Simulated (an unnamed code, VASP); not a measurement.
InGa3AsP in VASP and in the unnamed code

File INCAR:

```
PREC     = Accurate       # precision mode
ENCUT    = 500            # plane-wave cutoff, eV
EDIFF    = 1E-6           # SCF threshold, eV
ISMEAR   = 0              # smearing method
SIGMA    = 0.1            # smearing width, eV
LREAL    = F              # projectors in reciprocal space
LASPH    = T              # aspherical terms in the spheres
NELM     = 120            # most SCF steps
ALGO     = Normal         # electronic algorithm
ISIF     = 2              # what is computed and relaxed
LWAVE    = F              # write WAVECAR
LCHARG   = T              # write CHGCAR
GGA      = RP             # functional
LELF     = T              # ELF
LVHAR    = T            
NBANDS   = 40             # bands
GGA_COMPAT= F
```

File KPOINTS:

```
regular mesh
0
Gamma
  6 6 10
```

File POSCAR:

```
InGa3AsP
1.0
    6.4207092012      0.0000000000      0.0000000000
   -3.2103546006      5.5604972785      0.0000000000
    0.0000000000      0.0000000000      3.7547307492
In Ga P As
1 3 1 1
Direct
    0.6666666667      0.3333333333      0.0000000000
    0.6778327941      0.8389163970      0.5000000000
    0.1610836030      0.8389163970      0.5000000000
    0.1610836030      0.3221672059      0.5000000000
    0.0000000000      0.0000000000      0.0000000000
    0.3333333333      0.6666666667      0.0000000000
```

Input for the unnamed code:

```yaml
crystal:
  lattice:
    - [6.4207092012, 0.0, 0.0]
    - [-3.2103546006, 5.5604972785, 0.0]
    - [0.0, 0.0, 3.7547307492]
  atoms:
    - { symbol: In, position: [0.6666666667, 0.3333333333, 0.0] }
    - { symbol: Ga, position: [0.6778327941, 0.838916397, 0.5] }
    - { symbol: Ga, position: [0.161083603, 0.838916397, 0.5] }
    - { symbol: Ga, position: [0.161083603, 0.3221672059, 0.5] }
    - { symbol: P, position: [0.0, 0.0, 0.0] }
    - { symbol: As, position: [0.3333333333, 0.6666666667, 0.0] }
kpoints:
  mp_grid: { grid: [6, 6, 10] }
hamiltonian:
  xc: rpbe
scf:
  occupations: { method: gaussian, width: 0.1 }
  initial_density: { chi_scale: 0.0 }
  algorithm: direct_min
output:
  forces: true
  eigenvalues: true
  stress: true
```

Alike in both runs: task single point; functional RPBE; k mesh 6 × 6 × 10; occupations gaussian, width 0.1 eV; no spin polarisation.

|  | VASP | unnamed code |
| --- | --- | --- |
| version | VASP 6.6.1 | unnamed code |
| potentials or method | VASP PAW PBE potentials, release 64 (In_d, Ga_d, P, As) | scalar-relativistic, plane waves, PAW |
| plane-wave cutoff (eV) | 500 | 420 |
| valence electrons in the cell | 62 | 72 |

The unnamed code gave:

* gap on the k mesh at the Fermi level (eV): none
* pressure (GPa): 1.6
* traceless stress, the component that is largest in VASP (GPa): 0.20
* rms of the force components (eV/Å): 0.004

Task: Estimate VASP's values.

Result: gap on the k mesh at the Fermi level (eV): none; pressure (GPa): 1.6; traceless stress, the component that is largest in VASP (GPa): 0.23; rms of the force components (eV/Å): 0.000.

VASP's potentials were made for PBE, not for RPBE. Atom by atom the forces differ by 0.004 eV/Å (rms over components). A gap of «none» marks a metal or a gap that the smearing closes. The functional is the same, so the differences come from potentials, cutoffs and numerics. VASP's potentials hold 62 valence electrons a cell and the unnamed code's 72, so a difference there can come from the potentials and not from the codes.

Cost of the runs:

- unnamed code: 142 s of wall time on 1 thread of an Intel Xeon at 2.5 GHz (Skylake/Cascade Lake), started by `dft run input.yaml --threads 1 --pin off --max-ram 2560MiB --backend cpu --events-out ev --progress --plain --runs-dir out`.

Each time is that of a single run on a host shared with other jobs, which can slow it. A run may also have computed things that aren't shown. The unnamed code was a development build.
